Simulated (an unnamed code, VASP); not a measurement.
One calculation of Ti, two programs

```xyz
1
Lattice="-1.7072 1.7072 1.5852 1.7072 -1.7072 1.5852 1.7072 1.7072 -1.5852" Properties=species:S:1:pos:R:3 pbc="T T T"
Ti    0.0000    0.0000    0.0000
```

Change from the starting cell: strain +0.050 along x and y, -0.025 along z, atoms carried along.

Alike in both runs: task single point; functional r2SCAN; k mesh 26 × 26 × 26; occupations gaussian, width 0.15 eV; no spin polarisation.

|  | VASP | unnamed code |
| --- | --- | --- |
| version | VASP 6.6.1 | unnamed code |
| potentials or method | VASP PAW PBE potentials, release 64 (Ti_sv) | scalar-relativistic, plane waves, PAW |
| plane-wave cutoff (eV) | 520 | 500 |
| valence electrons in the cell | 12 | 12 |

|  | VASP | unnamed code | unnamed code less VASP |
| --- | --- | --- | --- |
| gap on the k mesh at the Fermi level (eV) | none | none | - |
| pressure (GPa) | -6.7 | -6.9 | -0.23 |
| traceless stress, the component that is largest in VASP (GPa) | -1.48 | -1.49 | -0.008 |

VASP's potentials were made for PBE, not for r2SCAN. A gap of «none» marks a metal or a gap that the smearing closes.

How long it took:

- unnamed code: 12 s of wall time on 2 threads of an Intel Xeon Platinum 8488C (Sapphire Rapids), started by `dft run input.yaml --threads 2 --pin off --max-ram 5120MiB --backend cpu --events-out ev --progress --plain --runs-dir out`.

Each time is that of a single run on a host shared with other jobs, which can slow it. A time includes anything else that the run computed. The unnamed code was a development build. These times show the scale of the cost.
